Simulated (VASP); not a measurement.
Wanted: the native input for a VASP 6.6.1 run.

```yaml
Task: single point
Functional: LDA
Potentials_or_basis: VASP PAW PBE potentials, release 64 (Lu, H)
Cutoff: 520 eV
k_mesh: 5 × 5 × 7
Occupations: gaussian, width 0.1 eV
Spin: no spin polarisation
Dipole_correction: no
Further_INCAR_settings: ALGO = Normal; EDIFF = 1e-06; NBANDS = 36
```

The structure of LuH2 lies in POSCAR:

```
LuH2
1.0
    4.3292816611      0.0000000000      0.0000000000
    0.0000000000      4.3292816611      0.0000000000
    0.0000000000      0.0000000000      3.5648375244
Lu H
2 4
Direct
    0.0000000000      0.0000000000      0.0000000000
    0.5000000000      0.5000000000      0.5000000000
    0.3288253247      0.3288253247      0.0000000000
    0.1711746753      0.8288253247      0.5000000000
    0.6711746753      0.6711746753      0.0000000000
    0.8288253247      0.1711746753      0.5000000000
```

These files were run (other wordings do the same):

INCAR

```
SYSTEM = LuH2
PREC     = Accurate       ! precision mode
ENCUT    = 520            ! plane-wave cutoff, eV
EDIFF    = 1E-6           ! SCF threshold, eV
ISMEAR   = 0              ! smearing method
SIGMA    = 0.1            ! smearing width, eV
LREAL    = .False.        ! projectors in reciprocal space
LASPH    = .True.         ! aspherical terms in the spheres
NELM     = 100            ! most SCF steps
ALGO     = Normal         ! electronic algorithm
ISIF     = 2              ! what is computed and relaxed
LWAVE    = .False.        ! write WAVECAR
LCHARG   = .False.        ! write CHGCAR
GGA      = CA             ! functional
NBANDS   = 36             ! bands
```

KPOINTS

```
Automatic mesh
0
Gamma
  5 5 7
  0 0 0
```

Potentials or basis: VASP PAW PBE potentials, release 64 (Lu, H).

The run is started by

```bash
$ cat potpaw_PBE.64/Lu/POTCAR potpaw_PBE.64/H/POTCAR > POTCAR
$ mpirun -np 1 vasp_std > vasp.out
```

Results of the run:

```json
{
  "Pressure": "0.5 GPa",
  "Largest force": "0.008 eV/Å",
  "Band gap on the k mesh": "zero (bands 27 and 28 overlap by 2.00 eV)"
}
```

Caveat: the PAW data sets were made with another functional, which shifts forces and pressure a little; spin-orbit coupling is left out, which moves the levels of the heavy elements.

It took 41 s on 1 thread of Intel(R) Xeon(R) Processor (Emerald Rapids), with other jobs on the host, peak memory 0.19 GiB.
